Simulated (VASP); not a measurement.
Wanted: the native input for a VASP 6.6.1 run.

| Property | Result |
| --- | --- |
| Task | relaxation of cell and atoms |
| Functional | PBE |
| Potentials or basis | VASP PAW PBE potentials, release 64 (Cr_pv, O) |
| Cutoff | 600 eV |
| k mesh | 6 × 6 × 4 |
| Occupations | gaussian, width 0.1 eV |
| Spin | no spin polarisation |
| Dipole correction | no |
| Further INCAR settings | ALGO = Normal; EDIFF = 1e-06; IBRION = 2; EDIFFG = -0.04; NSW = 90; ISIF = 3 |

The structure of Cr3O lies in POSCAR:

```
Cr3O
1.0
    5.1435464707      0.0000000000      0.0000000000
   -2.5717732353      4.4544419091      0.0000000000
    0.0000000000      0.0000000000      4.1284896524
Cr O
6 2
Direct
    0.8330000000      0.6660000000      0.2500000000
    0.1670000000      0.8330000000      0.7500000000
    0.3340000000      0.1670000000      0.2500000000
    0.1670000000      0.3340000000      0.7500000000
    0.8330000000      0.1670000000      0.2500000000
    0.6660000000      0.8330000000      0.7500000000
    0.3333333333      0.6666666667      0.2500000000
    0.6666666667      0.3333333333      0.7500000000
```

One way to write it, as run:

INCAR

```
PREC     = Accurate       # precision mode
ENCUT    = 600            # plane-wave cutoff, eV
EDIFF    = 1E-6           # SCF threshold, eV
ISMEAR   = 0              # smearing method
SIGMA    = 0.1            # smearing width, eV
LREAL    = False          # projectors in reciprocal space
LASPH    = True           # aspherical terms in the spheres
NELM     = 60             # most SCF steps
ALGO     = Normal         # electronic algorithm
ISIF     = 3              # what is computed and relaxed
LWAVE    = False          # write WAVECAR
LCHARG   = False          # write CHGCAR
GGA      = PE             # functional
IBRION   = 2              # ionic algorithm
NSW      = 90             # ionic steps
EDIFFG   = -0.04          # ionic threshold
```

KPOINTS

```
Automatic mesh
0
Gamma
  6 6 4
```

Potentials or basis: VASP PAW PBE potentials, release 64 (Cr_pv, O).

The run is started by

```sh
$ cat potpaw_PBE.64/Cr_pv/POTCAR potpaw_PBE.64/O/POTCAR > POTCAR
$ mpirun -np 1 vasp_std > vasp.out
```

Results of the run:

```json
{"Relaxed volume": "10.85 Å³/atom", "Relaxed cell": "a = 5.026 Å, b = 5.026 Å, c = 3.968 Å, α = 90.00°, β = 90.00°, γ = 120.00°", "Space group after relaxing (to 0.05 Å)": "P6_3/mmc (No. 194)", "Energy gained by relaxing": "102.2 meV/atom", "Ionic steps": "9", "Pressure after relaxing": "-0.1 GPa", "Band gap on the k mesh": "zero (band 42 reaches 10.55 eV, above the bottom of band 43 at 9.76 eV)"}
```

Caveat: the k points lie up to 0.40 Å⁻¹ apart in the final cell; the run has no spin polarisation.

Wall time 16 min on 1 thread of Oxide Virtual Turin-like Processor, on a shared host, peak memory 0.26 GiB.
